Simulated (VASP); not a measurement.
A run of VASP 6.6.1 is set up as follows.

The input INCAR:

```
SYSTEM = CdTe
PREC     = Accurate       ! precision mode
ENCUT    = 500            ! plane-wave cutoff, eV
EDIFF    = 1E-6           ! SCF threshold, eV
ISMEAR   = 0              ! smearing method
SIGMA    = 0.02           ! smearing width, eV
LREAL    = .FALSE.        ! projectors in reciprocal space
LASPH    = .TRUE.         ! aspherical terms in the spheres
NELM     = 120            ! most SCF steps
ALGO     = Normal         ! electronic algorithm
ISIF     = 2              ! what is computed and relaxed
LWAVE    = .FALSE.        ! write WAVECAR
LCHARG   = .TRUE.         ! write CHGCAR
GGA      = PE             ! functional
LELF     = .TRUE.         ! ELF
LVHAR    = .TRUE.       
NBANDS   = 16             ! bands
GGA_COMPAT= .FALSE.
```

File KPOINTS:

```
regular mesh
0
G
  10 10 10
  0 0 0
```

POSCAR

```
CdTe
1.0
    0.0000000000      3.3735793077      3.3735793077
    3.3735793077      0.0000000000      3.3735793077
    3.3735793077      3.3735793077      0.0000000000
Cd Te
1 1
Direct
    0.0000000000      0.0000000000      0.0000000000
    0.2500000000      0.2500000000      0.2500000000
```

Potentials or basis: VASP PAW PBE potentials, release 64 (Cd, Te).

Command:

```sh
$ cat potpaw_PBE.64/Cd/POTCAR potpaw_PBE.64/Te/POTCAR > POTCAR
$ mpirun -np 1 vasp_std > vasp.out
```

**Question.** Estimate the band gap on the k mesh.

**Answer.** 0.42 eV.

**Question.** What does it give for the pressure?

**Answer.** -1.7 GPa.

Caveat: semilocal functionals underestimate gaps, and a narrow one can read as zero; spin-orbit coupling is left out, which moves the levels of the heavy elements. Expect the measured gap to be larger: semilocal functionals such as PBE lack the derivative discontinuity.

A run of the PBE single point behind this (2 atoms in its input) needed 15 s of wall time on one MPI rank of Intel Xeon 8481C. The host was shared with other jobs, which can slow a run.
